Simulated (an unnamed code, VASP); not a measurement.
Si: VASP beside the unnamed code

INCAR

```
PREC = Accurate
ENCUT = 520
EDIFF = 1E-7
ISMEAR = 0
SIGMA = 0.15
LREAL = False
LASPH = True
NELM = 80
ALGO = Normal
ISIF = 2
LWAVE = False
LCHARG = False
NBANDS = 11
```

Contents of KPOINTS:

```
Automatic mesh
0
Gamma
  24 24 14
```

POSCAR

```
Si
1.0
   -1.6356629409     -1.6356629409      1.3048122898
   -1.6356629409      1.6356629409      1.3048122898
   -3.2713258818      0.0000000000     -2.6096245796
Si
2
Direct
    0.4769508985      0.4769508985      0.4969967010
    0.0230491015      0.0230491015      0.0030032990
```

Input for the unnamed code:

```yaml
crystal:
  lattice:
    - [-1.6356629409, -1.6356629409, 1.3048122898]
    - [-1.6356629409, 1.6356629409, 1.3048122898]
    - [-3.2713258818, 0.0, -2.6096245796]
  atoms:
    - { symbol: Si, position: [0.4769508985, 0.4769508985, 0.496996701] }
    - { symbol: Si, position: [0.0230491015, 0.0230491015, 0.003003299] }
basis:
  ecutwfc: 420
kpoints:
  mp_grid: { grid: [24, 24, 14] }
hamiltonian:
  xc: lda
scf:
  occupations: { method: gaussian, width: 0.15 }
output:
  forces: true
  stress: true
  eigenvalues: true
```

Change from the starting cell: mode 4 (76.0 1/cm) frozen in, largest displacement -0.100 Å.

Alike in both runs: task single point; functional LDA; k mesh 24 × 24 × 14; occupations gaussian, width 0.15 eV; no spin polarisation.

```csv
,VASP,unnamed code
version,VASP 6.6.1,unnamed code
potentials or method,"VASP PAW LDA potentials, release 64 (Si)","scalar-relativistic, plane waves, PAW"
plane-wave cutoff (eV),520,420
valence electrons in the cell,8,8
```

VASP gave:

| Item | Value |
| --- | --- |
| gap on the k mesh at the Fermi level (eV) | none |
| pressure (GPa) | 0.4 |
| traceless stress, the component that is largest in VASP (GPa) | 0.57 |
| rms of the force components (eV/Å) | 0.035 |

**Question.** Estimate the unnamed code's values.

**Answer.** gap on the k mesh at the Fermi level (eV): none; pressure (GPa): 0.3; traceless stress, the component that is largest in VASP (GPa): 0.58; rms of the force components (eV/Å): 0.035.

LDA's correlation is that of Perdew and Zunger in VASP and of Perdew and Wang (1992) in the unnamed code. Atom by atom the forces differ by 0.001 eV/Å (rms over components). A gap of «none» marks a metal or a gap that the smearing closes.

Run times:

- unnamed code: 11 s of wall time on 2 threads of an Arm Neoverse V2, started by `dft run input.yaml --threads 2 --pin off --max-ram 5120MiB --backend cpu --events-out ev --progress --plain --runs-dir out`.

Each time is that of a single run on a shared host, so it is rough. A time includes anything else that the run computed. The unnamed code was a development build.
